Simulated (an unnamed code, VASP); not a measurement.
**ZnO: VASP beside the unnamed code**

```
CELL_PARAMETERS angstrom
3.18726 0.00000 0.00000
-1.59363 2.76025 0.00000
0.00000 0.00000 5.15310
ATOMIC_POSITIONS crystal
Zn 0.33333 0.66667 0.99929
Zn 0.66667 0.33333 0.49929
O 0.33333 0.66667 0.37771
O 0.66667 0.33333 0.87771
```

Alike in both runs: functional LDA; k mesh 9 × 9 × 6; occupations gaussian, width 0.02 eV; no spin polarisation.

The unnamed code relaxed the structure, and its values are those at the end. VASP's run is a single point on that final structure, the one shown.

|  | VASP | unnamed code |
| --- | --- | --- |
| version | VASP 6.6.1 | unnamed code |
| potentials or method | VASP PAW LDA potentials, release 64 (Zn, O), cutoff 600 eV | scalar-relativistic, plane waves, PAW |
| valence electrons in the cell | 36 | 36 |

VASP gave:

| Quantity | Value |
| --- | --- |
| gap on the k mesh at the Fermi level (eV) | 0.81 |
| least direct gap on the mesh (eV) | 0.81 |
| pressure (GPa) | 0.8 |

Which values does the unnamed code return?

gap on the k mesh at the Fermi level (eV): 0.79; least direct gap on the mesh (eV): 0.79; pressure (GPa): 0.0.

LDA's correlation is that of Perdew and Zunger in VASP and of Perdew and Wang (1992) in the unnamed code.

Time and hardware:

- unnamed code: 18 s of wall time on 4 threads of an Intel Xeon Platinum 8375C (Ice Lake), started by `dft run input.yaml --threads 4 --pin off --max-ram 11264MiB --backend cpu --events-out ev --progress --plain --runs-dir out`.

Each time is that of a single run on a shared host, so it is rough. The unnamed code's time covers its whole relaxation, of 9 steps. The unnamed code was a development build.
